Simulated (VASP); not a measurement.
Wanted: the native input for a VASP 6.6.1 run.

| Quantity | Value |
| --- | --- |
| Task | electric field gradients |
| Functional | PBEsol |
| Potentials or basis | VASP PAW PBE potentials, release 64 (Hf_pv) |
| Cutoff | 400 eV |
| k mesh | 16 × 16 × 16 |
| Occupations | fermi-dirac, width 0.03 eV |
| Spin | no spin polarisation |
| Dipole correction | no |
| Further INCAR settings | ALGO = Normal; EDIFF = 1e-08; NBANDS = 11 |

The structure of Hf lies in POSCAR:

```
Hf
1.0
    0.0000000000      2.2422000000      2.2200000000
    2.2422000000      0.0000000000      2.2200000000
    2.2422000000      2.2422000000      0.0000000000
Hf
1
Direct
    0.0000000000      0.0000000000      0.0000000000
```

This cell differs from its parent crystal: equal xx and yy strain of +1 %.

The input as run:

INCAR

```
SYSTEM = Hf
ALGO = Normal ; EDIFF = 1E-8
ENCUT = 400 ; GGA = PS
GGA_COMPAT = .False. ; ISIF = 2
ISMEAR = -1 ; LASPH = .True.
LCHARG = .False. ; LEFG = .True.
LREAL = .False. ; LWAVE = .False.
NBANDS = 11 ; NELM = 120
PREC = Accurate ; SIGMA = 0.03
```

KPOINTS

```
k-points
0
Gamma
  16 16 16
  0 0 0
```

Potentials or basis: VASP PAW PBE potentials, release 64 (Hf_pv).

The run is started by

```console
$ cat potpaw_PBE.64/Hf_pv/POTCAR > POTCAR
$ mpirun -np 1 vasp_std > vasp.out
```

Results of the run:

```json
{
  "Pressure": "-4.0 GPa",
  "Band gap on the k mesh": "zero (bands 5 and 6 overlap by 1.76 eV)",
  "Largest electric field gradient by atom": "Hf +9.5 V/Å²"
}
```

Caveat: the cell differs from its parent crystal (equal xx and yy strain of +1 %); the cell stands under tension; without QUAD_EFG the Cq values of the log hold for a quadrupole moment of 1 mb, not for the nuclei; the PAW data sets were made with another functional, which shifts forces and pressure a little; spin-orbit coupling is left out, which moves the levels of the heavy elements.

Run time: 56 s on 1 thread of Intel Xeon 8481C, on a shared host, peak memory 0.18 GiB.
